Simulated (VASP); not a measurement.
# Ti3Al (P-62m) in VASP: a series of runs

Ti3Al is run at these levels: PBE; tasks: single point, relaxation of cell and atoms.

Everything below comes from runs of VASP 6.6.1. Logs are shortened: lines on timing, memory, paths and dates and some standing lists are left out, and cuts for length are marked.

## 1. The cell of the first run

Symmetry: P-62m, No. 189, hexagonal system. The conventional cell has a = 3.583 Å, b = 3.583 Å, c = 6.268 Å, α = 90.00°, β = 90.00°, γ = 120.00°. Within 2.7 Å of Ti (site symmetry m2m) lie 6 Ti at 2.01 to 2.10 Å. Al (site symmetry -62m) has 24 Ti at 3.34 to 4.46 Å and 6 Al at 3.58 Å within 4.5 Å.

The cell was generated, and may not be a known phase.

## 2. Single point, PBE

INCAR reads:

```
PREC = Accurate
ENCUT = 520
EDIFF = 1E-6
ISMEAR = 0
SIGMA = 0.1
LREAL = F
LASPH = T
NELM = 100
ALGO = Fast
ISIF = 2
LWAVE = F
LCHARG = T
GGA = PE
LELF = T
LVHAR = T
NBANDS = 28
```

KPOINTS reads:

```
Automatic mesh
0
Gamma
  6 6 4
```

POSCAR reads:

```
Ti3Al
1.0
    3.5831262000      0.0000000000      0.0000000000
   -1.7915631000      3.1030783200      0.0000000000
    0.0000000000      0.0000000000      6.2676812500
Ti Al
3 1
Direct
    0.3241375600      0.0000000000      0.0000000000
    0.0000000000      0.3241375600      0.0000000000
    0.6758624400      0.6758624400      0.0000000000
    0.0000000000      0.0000000000      0.5000000000
```

Potentials or basis: VASP PAW PBE potentials, release 64 (Ti_sv, Al).

Command:

```bash
$ cat potpaw_PBE.64/Ti_sv/POTCAR potpaw_PBE.64/Al/POTCAR > POTCAR
$ mpirun -np 1 vasp_std > vasp.out
```

OUTCAR:

```text
PREC = Accurate
   ENCUT = 520
   EDIFF = 1E-6
   ISMEAR = 0
   LREAL = F
   LASPH = T
   NELM = 100
   ISIF = 2
   GGA = PE

 ion  position               nearest neighbor table
   1  0.324  0.000  0.000-   2 2.01   3 2.01   3 2.10   2 2.10   2 2.10   3 2.10
   2  0.000  0.324  0.000-   1 2.01   3 2.01   1 2.10   3 2.10   3 2.10   1 2.10
   3  0.676  0.676  0.000-   1 2.01   2 2.01   1 2.10   2 2.10   2 2.10   1 2.10
   4  0.000  0.000  0.500-

  LATTYP: Found a hexagonal cell.
 ALAT       =     3.5831262000
 C/A-ratio  =     1.7492214620

  Lattice vectors:

 A1 = (   3.5831262000,   0.0000000000,   0.0000000000)
 A2 = (  -1.7915631000,   3.1030783200,   0.0000000000)
 A3 = (   0.0000000000,   0.0000000000,   6.2676812500)

Analysis of symmetry for initial positions (statically):
=====================================================================
 Subroutine PRICEL returns:
 Original cell was already a primitive cell.

 Routine SETGRP: Setting up the symmetry group for a
 hexagonal supercell.

 Subroutine GETGRP returns: Found 12 space group operations
 (whereof 12 operations were pure point group operations)
 out of a pool of 24 trial point group operations.

The static configuration has the point symmetry D_3h.

Analysis of symmetry for dynamics (positions and initial velocities):
=====================================================================
 Subroutine PRICEL returns:
 Original cell was already a primitive cell.

 Routine SETGRP: Setting up the symmetry group for a
 hexagonal supercell.

 Subroutine GETGRP returns: Found 12 space group operations
 (whereof 12 operations were pure point group operations)
 out of a pool of 24 trial point group operations.

The dynamic configuration has the point symmetry D_3h.

 Subroutine INISYM returns: Found 12 space group operations
 (whereof 12 operations are pure point group operations),
 and found     1 'primitive' translations

----------------------------------------------------------------------------------------

                                     Primitive cell

  volume of cell :      69.6886

  direct lattice vectors                    reciprocal lattice vectors
     3.583126200  0.000000000  0.000000000     0.279085900  0.161130319  0.000000000
[... 82 lines left out ...]
   LSORBIT =      F    spin-orbit coupling
   LASPH  =      T    aspherical Exc in radial PAW
   ENCUT  =  520.0 eV  38.22 Ry    6.18 a.u.   6.66  6.66 11.65*2*pi/ulx,y,z
   NELM   =    100;   NELMIN=  2; NELMDL= -5     # of ELM steps
   EDIFF  = 0.1E-05   stopping-criterion for ELM
   LREAL  =      F    real-space projection
   EDIFFG = 0.1E-04   stopping-criterion for IOM
   NSW    =      0    number of steps for IOM
   IBRION =     -1    ionic relax: 0-MD 1-quasi-New 2-CG
   NFREE  =      0    steps in history (QN), initial steepest desc. (CG)
   ISIF   =      2    stress and relaxation
   ISYM   =      2    0-nonsym 1-usesym 2-fastsym
   POTIM  = 0.5000    time-step for ionic-motion
   TEBEG  =    0.0;   TEEND  =   0.0 temperature during run
   PSTRESS=    0.0 pullay stress
   NELECT =      39.0000    total number of electrons
   NUPDOWN=      -1.0000    fix difference up-down
   EMIN   =  10.00;   EMAX   =-10.00  energy-range for DOS
   EFERMI =   0.00;   METHOD = LEGACY
   ISMEAR =     0;   SIGMA  =   0.10  broadening in eV -4-tet -1-fermi 0-gaus
   EFERMI_NEDOS =   21; number of points for ismear=-14 and -15
   IALGO  =     68    algorithm
   IMIX   =      4    mixing-type and parameters
     AMIX     =   0.40;   BMIX     =  1.00
     AMIX_MAG =   1.60;   BMIX_MAG =  1.00
  volume/ion in A,a.u.               =      17.42       117.57
  Fermi-wavevector in a.u.,A,eV,Ry     =   1.349095  2.549419 24.763374  1.820057
  Thomas-Fermi vector in A             =   2.476710
   LORBIT       =      0    0 simple, 1 ext, 2 COOP (PROOUT), +10 PAW based schemes
   GGA     = PE    functional components
   LHFCALC =     F    Hartree Fock is set to
   AEXX    =    0.0000 exact exchange contribution
   IVDW    =     0    specifies the selected vdW correction
   LEPSILON=     F    determine dielectric tensor
   LRPA    =     F    only Hartree local field effects (RPA)
 non-spin polarized calculation
 RMM-DIIS sequential band-by-band and
 Gauss-broadening in eV      SIGMA  =   0.10
  energy-cutoff  :      520.00
  volume of cell :       69.69
 maximum number of plane-waves:      1919
 NGX is ok and might be reduce to    28

 number of electron      38.9999986 magnetization

 Free energy of the ion-electron system (eV)
  ---------------------------------------------------
  ext. energy  EPLUGINS =         0.00000000
  ---------------------------------------------------
  free energy    TOTEN  =       -14.94685104 eV

  energy without entropy =      -14.93034056  energy(sigma->0) =      -14.93859580

 E-fermi :   7.5594     XC(G=0): -10.4602

 val. band max:        7.5157490328   @ k =   0.3333  -0.0000   0.0000
 cond. band min:       7.6153513549   @ k =   0.3333  -0.0000   0.2500
 fundamental gap:      0.0996023220
 Fermi energy:         7.5593888586

 k-point     1 :       0.0000    0.0000    0.0000
  band No.  band energies     occupation
      1     -50.0619      2.00000
      2     -47.2514      2.00000
      3     -47.2514      2.00000
      4     -27.3179      2.00000
      5     -26.7998      2.00000
      6     -26.7998      2.00000
[... 640 lines left out ...]
     27      13.2000      0.00000
     28      13.2408      0.00000

------------------------ aborting loop because EDIFF is reached ----------------------------------------

  FORCE on cell =-STRESS in cart. coord.  units (eV):
  Direction    XX          YY          ZZ          XY          YZ          ZX
  --------------------------------------------------------------------------------------
  -------------------------------------------------------------------------------------
  Total       37.1722961     37.1722962     -8.9133870      0.0000000     -0.0000000      0.0000000
  in kB      854.6105046    854.6105078   -204.9234233      0.0000000     -0.0000000      0.0000000
  external PRESSURE =     501.4325297 kB  Pullay stress =       0.0000000 kB

 VOLUME and BASIS-vectors are now :
 -----------------------------------------------------------------------------
  energy-cutoff  :      520.00
  volume of cell :       69.69
      direct lattice vectors                 reciprocal lattice vectors
     3.583126200  0.000000000  0.000000000     0.279085900  0.161130319  0.000000000
    -1.791563100  3.103078320  0.000000000     0.000000000  0.322260638  0.000000000
     0.000000000  0.000000000  6.267681250     0.000000000  0.000000000  0.159548637

 POSITION                                       TOTAL-FORCE (eV/Angst)
 -----------------------------------------------------------------------------------
      1.16143      0.00000      0.00000         2.398708     -0.000000      0.000000
     -0.58071      1.00582      0.00000        -1.199354      2.077342      0.000000
      1.21085      2.09725      0.00000        -1.199354     -2.077342      0.000000
      0.00000      0.00000      3.13384         0.000000      0.000000      0.000000
 -----------------------------------------------------------------------------------
    total drift:                               -0.000012     -0.000021     -0.000000

  FREE ENERGIE OF THE ION-ELECTRON SYSTEM (eV)
  ---------------------------------------------------
  free  energy   TOTEN  =       -14.9468510399 eV

  energy  without entropy=      -14.9303405610  energy(sigma->0) =      -14.93859580
```

OSZICAR:

```text
N       E                     dE             d eps       ncg     rms          rms(c)
DAV:   1     0.531788305909E+03    0.53179E+03   -0.20487E+04  1176   0.163E+03
DAV:   2     0.364986375514E+02   -0.49529E+03   -0.48191E+03  1200   0.516E+02
DAV:   3    -0.152392822370E+02   -0.51738E+02   -0.50979E+02  1844   0.159E+02
DAV:   4    -0.214500377930E+02   -0.62108E+01   -0.58518E+01  1944   0.452E+01
[... 51 lines left out ...]
RMM:  56    -0.149468502646E+02   -0.70139E-06   -0.16786E-05   716   0.115E-02    0.419E-03
RMM:  57    -0.149468511027E+02   -0.83810E-06   -0.18410E-05   713   0.112E-02    0.345E-03
RMM:  58    -0.149468512541E+02   -0.15138E-06   -0.11409E-05   689   0.110E-02    0.424E-03
RMM:  59    -0.149468514509E+02   -0.19683E-06   -0.12437E-05   684   0.108E-02    0.352E-03
RMM:  60    -0.149468510399E+02    0.41100E-06   -0.64709E-06   677   0.105E-02
   1 F= -.14946851E+02 E0= -.14938596E+02  d E =-.165105E-01
```

Wall time 3.6 min (1 thread of Intel Xeon 8259CL, shared host); peak memory 0.2 GiB.

What came out:

```yaml
Free_energy: -14.9469 eV
Pressure: 50.1 GPa
Largest_force: 2.399 eV/Å
Band_gap_on_the_k_mesh: zero (an odd number of electrons rules out a gap without spin polarisation)
```

Forces in eV/Å, atoms in the order of the input:
```
Ti   2.399  0.000  0.000
Ti  -1.199  2.077  0.000
Ti  -1.199 -2.077  0.000
Al   0.000  0.000  0.000
```

Stress tensor (GPa, compression positive):
```
 85.46   0.00   0.00
  0.00  85.46   0.00
  0.00   0.00 -20.49
```

Levels at points of the mesh, in eV from the Fermi level:
```csv
k point,band 16,band 17,band 18,band 19,band 20,band 21,band 22,band 23,band 24,band 25
"(0.00, 0.00, 0.00)",-1.24,-0.89,-0.76,-0.76,-0.23,1.48,1.48,2.06,2.23,2.23
"(0.50, 0.00, 0.00)",-2.50,-1.98,-1.52,-1.38,-0.60,1.10,1.48,2.22,2.62,2.75
"(0.00, 0.00, 0.50)",-1.29,-0.78,-0.78,-0.23,1.48,1.48,2.06,2.24,2.24,2.29
"(0.50, 0.00, 0.50)",-2.61,-1.52,-1.37,-0.62,-0.40,-0.34,0.12,1.30,1.60,3.45
```

Caveat: atoms lie so close that the PAW spheres overlap strongly, which falsifies energies and pressures; the stress differs along the axes, from -20 to 85 GPa; forces of over 1 eV/Å act on the atoms, so gaps and moduli don't describe the material at rest.

(Continued in part 2 of 2.)

The gap in the log of VASP goes by the Fermi energy; the results here count the filled bands.